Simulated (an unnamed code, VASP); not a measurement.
**Sc in VASP and in the unnamed code**

INCAR

```
SYSTEM = Sc
PREC = Accurate
ENCUT = 500
EDIFF = 1E-6
ISMEAR = -1
SIGMA = 0.1
LREAL = .False.
LASPH = .True.
NELM = 120
ALGO = Normal
ISIF = 2
LWAVE = .False.
LCHARG = .False.
GGA = PE
NBANDS = 12
GGA_COMPAT = .False.
```

File KPOINTS:

```
regular mesh
0
Gamma
  13 13 13
  0 0 0
```

Contents of POSCAR:

```
Sc
1.0
    0.0000000000      2.2165901396      2.2165901396
    2.2165901396      0.0000000000      2.2165901396
    2.2165901396      2.2165901396      0.0000000000
Sc
1
Direct
    0.0000000000      0.0000000000      0.0000000000
```

Input for the unnamed code:

```yaml
crystal:
  lattice:
    - [0.0, 2.2165901396, 2.2165901396]
    - [2.2165901396, 0.0, 2.2165901396]
    - [2.2165901396, 2.2165901396, 0.0]
  atoms:
    - { symbol: Sc, position: [0.0, 0.0, 0.0] }
hamiltonian:
  xc: pbe
  pseudopotentials:
    kind: paw
    paw:
      Sc: "pseudopotentials/Sc.paw"
basis:
  ecutwfc: 420
  fft_grid_basis: typed
kpoints:
  mp_grid: { grid: [13, 13, 13], shift: [0, 0, 0] }
magnetization:
  spin_polarized: false
scf:
  occupations: { method: fermi_dirac, width: 0.1 }
  lower_state_search: "off"
output:
  stress: true
  write_density: true
  write_potential: true
  elf: true
  volumetric_format: npy
```

Alike in both runs: task single point; functional PBE; k mesh 13 × 13 × 13; occupations fermi-dirac, width 0.1 eV; no spin polarisation.

|  | VASP | unnamed code |
| --- | --- | --- |
| version | VASP 6.6.1 | unnamed code |
| potentials or method | VASP PAW PBE potentials, release 64 (Sc_sv) | plane waves (420 eV) with PAW, scalar-relativistic |
| plane-wave cutoff (eV) | 500 | 420 |
| valence electrons in the cell | 11 | 11 |

```tsv
	VASP	unnamed code	unnamed code less VASP
pressure (GPa)	8.0	8.0	-0.03
```

How long it took:

|  | VASP | unnamed code |
| --- | --- | --- |
| wall time | not given | 2.9 s |
| run on | 1 core | 1 thread |
| processor | Intel Xeon 8259CL | Intel Xeon Platinum 8259CL (Skylake/Cascade Lake) |
| launch command | `mpirun -np 1 vasp_std > vasp.out` | `dft run input.yaml --threads 1 --pin off --max-ram 3584MiB --backend cpu --events-out ev --progress --plain --runs-dir out` |

Each time is that of a single run on a shared host, so it is rough. A time includes anything else that the run computed. The unnamed code was a development build. These times show the scale of the cost.
